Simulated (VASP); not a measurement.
Set up this calculation in VASP 6.6.1, as the native input.

```yaml
Task: single point
Functional: PBE
Potentials_or_basis: VASP PAW PBE potentials, release 64 (B, Ga_d, As)
Cutoff: 500 eV
k_mesh: 4 × 4 × 4
Occupations: gaussian, width 0.01 eV
Spin: no spin polarisation
Dipole_correction: no
Further_INCAR_settings: ALGO = Normal; EDIFF = 1e-06; NBANDS = 21
```

The structure of GaBAs2 lies in POSCAR:

```
GaBAs2
1.0
    1.8475396863      1.0666775352      6.1299097905
   -1.8475396863      1.0666775352      6.1299097905
    0.0000000000     -2.1333550704      6.1299097905
B Ga As
1 1 2
Direct
    0.9981151055     -0.0018848945     -0.0018848945
    0.4993012127      0.4993012127      0.4993012127
    0.3668791379      0.3668791379      0.3668791379
    0.8857045439      0.8857045439      0.8857045439
```

One way to write it, as run:

INCAR

```
PREC = Accurate ; ENCUT = 500
EDIFF = 1E-6 ; ISMEAR = 0
SIGMA = 0.01 ; LREAL = False
LASPH = True ; NELM = 120
ALGO = Normal ; ISIF = 2
LWAVE = False ; LCHARG = False
GGA = PE ; NBANDS = 21
GGA_COMPAT = False
```

KPOINTS

```
regular mesh
0
Gamma
  4 4 4
```

Potentials or basis: VASP PAW PBE potentials, release 64 (B, Ga_d, As).

Command:

```console
$ cat potpaw_PBE.64/B/POTCAR potpaw_PBE.64/Ga_d/POTCAR potpaw_PBE.64/As/POTCAR > POTCAR
$ mpirun -np 1 vasp_std > vasp.out
```

Results of the run:

```
Pressure               : 3.0 GPa
Largest force          : 0.208 eV/Å
Band gap on the k mesh : 0.34 eV
```

Caveat: the k points lie up to 0.50 Å⁻¹ apart.

Wall time 110 s on 1 thread of Intel Xeon 8259CL, with other jobs on the host, peak memory 0.32 GiB.
